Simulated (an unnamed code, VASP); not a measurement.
BAs in VASP and in the unnamed code

File INCAR:

```
  PREC = Accurate
  ENCUT = 520
  EDIFF = 1E-7
  ISMEAR = -1
  SIGMA = 0.05
  LREAL = False
  LASPH = True
  NELM = 100
  ALGO = Normal
  ISIF = 2
  LWAVE = False
  LCHARG = False
  GGA = PE
  NBANDS = 11
```

File KPOINTS:

```
regular mesh
0
Gamma
  10 10 10
```

The input POSCAR:

```
BAs
1.0
    0.0000000000      2.3885000000      2.3885000000
    2.3885000000      0.0000000000      2.3885000000
    2.3885000000      2.3885000000      0.0000000000
As B
1 1
Direct
    0.7496230000      0.7495860000      0.7316970000
    0.0033120000     -0.0222670000     -0.0148580000
```

input.yaml

```yaml
crystal:
  lattice:
    - [0.0, 2.3885, 2.3885]
    - [2.3885, 0.0, 2.3885]
    - [2.3885, 2.3885, 0.0]
  atoms:
    - { symbol: As, position: [0.749623, 0.749586, 0.731697] }
    - { symbol: B, position: [0.003312, -0.022267, -0.014858] }
kpoints:
  mp_grid: { grid: [10, 10, 10] }
scf:
  occupations: { method: fermi_dirac, width: 0.05 }
hamiltonian:
  xc: pbe
  pseudopotentials: { kind: all_electron, lapw: { basis_error: 0.001 } }
output:
  forces: true
  stress: true
  eigenvalues: true
  populations: true
```

Change from the starting cell: atoms moved at random, drawn with an rms of 0.05 Å.

Alike in both runs: task single point; functional PBE; k mesh 10 × 10 × 10; occupations fermi-dirac, width 0.05 eV; no spin polarisation.

|  | VASP | unnamed code |
| --- | --- | --- |
| version | VASP 6.6.1 | unnamed code |
| potentials or method | VASP PAW PBE potentials, release 64 (As, B), cutoff 520 eV | all-electron LAPW, scalar-relativistic |

```csv
,VASP,unnamed code,unnamed code less VASP
gap on the k mesh at the Fermi level (eV),0.65,0.66,+0.012
least direct gap on the mesh (eV),2.40,2.40,+0.008
pressure (GPa),3.7,3.0,-0.70
"traceless stress, the component that is largest in VASP (GPa)",1.87,1.78,-0.088
rms of the force components (eV/Å),0.583,0.575,-0.0078
```

Atom by atom the forces differ by 0.008 eV/Å (rms over components). The unnamed code ran all-electron here, and VASP with PAW potentials.

Run times:

|  | VASP | unnamed code |
| --- | --- | --- |
| wall time | not given | 79 s |
| run on | 1 core | 1 thread |
| processor | Intel Xeon 8259CL | Intel Xeon 6975P-C (Granite Rapids) |
| launch command | `mpirun -np 1 vasp_std > vasp.out` | `dft run input.yaml --threads 1 --pin off --max-ram 2560MiB --backend cpu --events-out ev --progress --plain --runs-dir out` |

Each time is that of a single run on a host shared with other jobs, which can slow it. A time includes anything else that the run computed. The unnamed code was a development build.
